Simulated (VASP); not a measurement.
Input of a VASP 6.6.1 run:

INCAR

```
PREC = Accurate
ENCUT = 520
EDIFF = 1E-6
ISMEAR = 0
SIGMA = 0.01
LREAL = False
LASPH = True
NELM = 60
ALGO = Normal
ISIF = 2
LWAVE = False
LCHARG = True
GGA = PE
LELF = True
LVHAR = True
NBANDS = 30
```

File KPOINTS:

```
Automatic mesh
0
Gamma
  4 4 4
```

The input POSCAR:

```
CsPbCl3
1.0
    5.2768108083      0.0000000000      0.0000000000
    0.0000000000      5.2768108083      0.0000000000
    0.0000000000      0.0000000000      5.2768108083
Cs Pb Cl
1 1 3
Direct
    0.0000000000      0.0000000000      0.0000000000
    0.5000000000      0.5000000000      0.5000000000
    0.5000000000      0.5000000000      0.0000000000
    0.0000000000      0.5000000000      0.5000000000
    0.5000000000      0.0000000000      0.5000000000
```

Potentials or basis: VASP PAW PBE potentials, release 64 (Cs_sv, Pb_d, Cl).

Command:

```sh
$ cat potpaw_PBE.64/Cs_sv/POTCAR potpaw_PBE.64/Pb_d/POTCAR potpaw_PBE.64/Cl/POTCAR > POTCAR
$ mpirun -np 1 vasp_std > vasp.out
```

Task: Estimate the pressure.

Result: 9.9 GPa.

Task: What does it give for the band gap on the k mesh?

Result: 0.91 eV.

Caveat: the cell stands under pressure; spin-orbit coupling is left out, which moves the levels of the heavy elements. Expect the measured gap to be larger: semilocal functionals such as PBE lack the derivative discontinuity.

Cost: the PBE single point behind this (5 atoms in its input) needed 42 s (wall time) on one MPI rank of Intel Xeon Platinum 8488C (Sapphire Rapids). The host was shared with other jobs, which can slow a run.
